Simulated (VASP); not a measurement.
Wanted: the native input for a VASP 6.6.1 run.

```
Task                   : single point
Functional             : PBEsol
Potentials or basis    : VASP PAW PBE potentials, release 64 (Fe)
Cutoff                 : 600 eV
k mesh                 : 8 × 8 × 8
Occupations            : gaussian, width 0.1 eV
Spin                   : no spin polarisation
Dipole correction      : no
Further INCAR settings : ALGO = Normal; EDIFF = 1e-06; NBANDS = 10
```

The structure of Fe lies in POSCAR:

```
Fe
1.0
   -1.4430000000      1.4430000000      1.4430000000
    1.4430000000     -1.4430000000      1.4430000000
    1.4430000000      1.4430000000     -1.4430000000
Fe
1
Direct
    0.0000000000      0.0000000000      0.0000000000
```

The input as run:

INCAR

```
PREC = Accurate ; ENCUT = 600
EDIFF = 1E-6 ; ISMEAR = 0
SIGMA = 0.1 ; LREAL = F
LASPH = T ; NELM = 120
ALGO = Normal ; ISIF = 2
LWAVE = F ; LCHARG = F
GGA = PS ; NBANDS = 10
GGA_COMPAT = F
```

KPOINTS

```
Automatic mesh
0
Gamma
  8 8 8
```

Potentials or basis: VASP PAW PBE potentials, release 64 (Fe).

Run with:

```console
$ cat potpaw_PBE.64/Fe/POTCAR > POTCAR
$ mpirun -np 1 vasp_std > vasp.out
```

Results of the run:

```
Pressure               : -35.1 GPa
Band gap on the k mesh : zero (bands 4 and 5 overlap by 1.46 eV)
```

Caveat: the k points lie up to 0.38 Å⁻¹ apart, too coarse for converged energies and pressures of a metal; the PAW data sets were made with another functional, which shifts forces and pressure a little; the run has no spin polarisation.

Wall time 5 s on 1 thread of Intel Xeon 8481C (shared host), peak memory 0.12 GiB.
